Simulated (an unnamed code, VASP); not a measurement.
# CdF2: VASP beside the unnamed code

Contents of POSCAR:

```
CdF2
1.0
    3.5041806300      0.0000000000      0.0000000000
   -1.7520903150      3.0347094450      0.0000000000
    0.0000000000      0.0000000000     28.2548392816
Cd F
1 2
Direct
    0.0000000000      0.0000000000      0.3185295061
    0.3333333333      0.6666666667      0.3531646057
    0.6666666667      0.3333333333      0.2838944065
```

File INCAR.step1:

```
SYSTEM = CdF2
PREC     = Accurate       ! precision mode
ENCUT    = 520            ! plane-wave cutoff, eV
EDIFF    = 1E-5           ! SCF threshold, eV
ISMEAR   = 0              ! smearing method
SIGMA    = 0.01           ! smearing width, eV
LREAL    = .FALSE.        ! projectors in reciprocal space
LASPH    = .TRUE.         ! aspherical terms in the spheres
NELM     = 60             ! most SCF steps
ALGO     = Normal         ! electronic algorithm
ISIF     = 2              ! what is computed and relaxed
LWAVE    = .TRUE.         ! write WAVECAR
LDIPOL   = .TRUE.       
IDIPOL   = 3            
DIPOL    = 0.5 0.5 0.319
GGA      = PE             ! functional
NBANDS   = 20             ! bands
```

File INCAR.step2:

```
SYSTEM = CdF2
PREC     = Accurate       ! precision mode
ENCUT    = 520            ! plane-wave cutoff, eV
EDIFF    = 1E-6           ! SCF threshold, eV
ISMEAR   = 0              ! smearing method
SIGMA    = 0.01           ! smearing width, eV
LREAL    = .FALSE.        ! projectors in reciprocal space
LASPH    = .TRUE.         ! aspherical terms in the spheres
NELM     = 60             ! most SCF steps
ALGO     = Normal         ! electronic algorithm
ISIF     = 2              ! what is computed and relaxed
LWAVE    = .FALSE.        ! write WAVECAR
LCHARG   = .TRUE.         ! write CHGCAR
LDIPOL   = .TRUE.       
IDIPOL   = 3            
DIPOL    = 0.5 0.5 0.319
GGA      = PE             ! functional
LHFCALC  = .TRUE.         ! exact exchange
AEXX     = 0.25           ! exact-exchange fraction
PRECFOCK = Normal       
LELF     = .TRUE.         ! ELF
LVHAR    = .TRUE.       
LVACPOTAV= .TRUE.       
ISTART   = 1            
NBANDS   = 20             ! bands
```

File KPOINTS:

```
Automatic mesh
0
G
  6 6 1
  0 0 0
```

Input for the unnamed code:

```yaml
crystal:
  lattice:
    - [3.50418063, 0.0, 0.0]
    - [-1.752090315, 3.034709445, 0.0]
    - [0.0, 0.0, 28.2548392816]
  atoms:
    - { symbol: Cd, position: [0.0, 0.0, 0.3185295061] }
    - { symbol: F, position: [0.3333333333, 0.6666666667, 0.3531646057] }
    - { symbol: F, position: [0.6666666667, 0.3333333333, 0.2838944065] }
  periodic: [true, true, false]
kpoints:
  mp_grid: { grid: [6, 6, 1] }
  band_path:
    path: [[0.0, 0.0, 0.0], [0.5, 0.0, 0.0], [0.3333333333, 0.3333333333, 0.0]]
    npoints: 1
hamiltonian:
  xc: pbe0
scf:
  occupations: { method: fixed }
  n_extra_bands: 4
output:
  forces: true
  stress: true
  eigenvalues: true
```

Alike in both runs: task single point; functional PBE0; k mesh 6 × 6 × 1; no spin polarisation.

|  | VASP | unnamed code |
| --- | --- | --- |
| version | VASP 6.6.1 | unnamed code |
| potentials or method | VASP PAW PBE potentials, release 64 (Cd, F) | plane waves, PAW |
| plane-wave cutoff (eV) | 520 | 420 |
| occupations | gaussian, width 0.01 eV | fixed |
| valence electrons in the cell | 26 | 34 |

|  | VASP | unnamed code | unnamed code less VASP |
| --- | --- | --- | --- |
| gap on the k mesh at the Fermi level (eV) | 6.72 | 6.76 | +0.040 |
| rms of the force components (eV/Å) | 0.040 | 0.000 | -0.0398 |

Atom by atom the forces differ by 0.040 eV/Å (rms over components). VASP's potentials hold 26 valence electrons a cell and the unnamed code's 34, so a difference there can come from the potentials and not from the codes. The unnamed code's warnings: stress exchange threshold loose, stress scf threshold loose.

Run times:

- unnamed code: 35 s of wall time on 1 NVIDIA H100 GPU, with 2 threads of an AMD EPYC 7R13 (Zen 3).

Each run was timed once on a shared host, so it is rough. A run may also have computed things that aren't shown. The unnamed code was a development build.
